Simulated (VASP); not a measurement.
Ti:

```
Ti
1.0
     2.95000    0.00000    0.00000
    -1.47500    2.55477    0.00000
     0.00000    0.00000    4.68000
Ti
2
Direct
  0.66667 0.33333 0.75000
  0.33333 0.66667 0.25000
```

```yaml
Program: VASP 6.6.1
Task: relaxation of cell and atoms
Functional: PBEsol-based screened hybrid with 25 % exact exchange
Potentials_or_basis: VASP PAW PBE potentials, release 64 (Ti_sv)
Cutoff: 550 eV
k_mesh: 5 × 5 × 3
Occupations: fermi-dirac, width 0.05 eV
Spin: no spin polarisation
```

At the start: pressure -7.3 GPa; volume 17.64 Å³/atom.

Question: Where does the relaxation end?

Answer: Over 8 steps the energy falls by 30.3 meV/atom and the volume is 16.57 Å³/atom (-6.0 %); space group P6_3/mmc (No. 194, to 0.1 Å) before and after.

Step by step:
| step | energy change (eV) | largest force (eV/Å) | pressure (GPa) | volume (Å³) |
| --- | --- | --- | --- | --- |
| 1 | 0.0000 | 0.0000 | -7.33 | 35.27 |
| 2 | -0.0129 | 0.0000 | 8.26 | 31.31 |
| 3 | -0.0562 | 0.0000 | 0.38 | 33.10 |
| 4 | -0.0598 | 0.0000 | 0.06 | 33.16 |
| 5 | -0.0606 | 0.0000 | -0.24 | 33.21 |
| 6 | -0.0606 | 0.0000 | -0.25 | 33.20 |
| 7 | -0.0606 | 0.0000 | 0.23 | 33.08 |
| 8 | -0.0606 | 0.0000 | 0.05 | 33.14 |

Final structure:
```xyz
2
Lattice="2.9247 0.0000 0.0000 -1.4623 2.5328 0.0000 0.0000 0.0000 4.4736" Properties=species:S:1:pos:R:3 pbc="T T T"
Ti    1.4623    0.8443    3.3552
Ti    0.0000    1.6886    1.1184
```

Caveat: the k points lie up to 0.50 Å⁻¹ apart in the final cell, too coarse for converged energies and pressures of a metal; the PAW data sets were made with another functional, which shifts forces and pressure a little.

Run time: the VASP run behind this (2 atoms in its input) took 15 min of wall time on 8 MPI ranks of Intel Xeon 6975P-C (Granite Rapids). Launch command: `mpirun -np 8 vasp_std > vasp.out`. The host was shared with other jobs, which can slow a run.
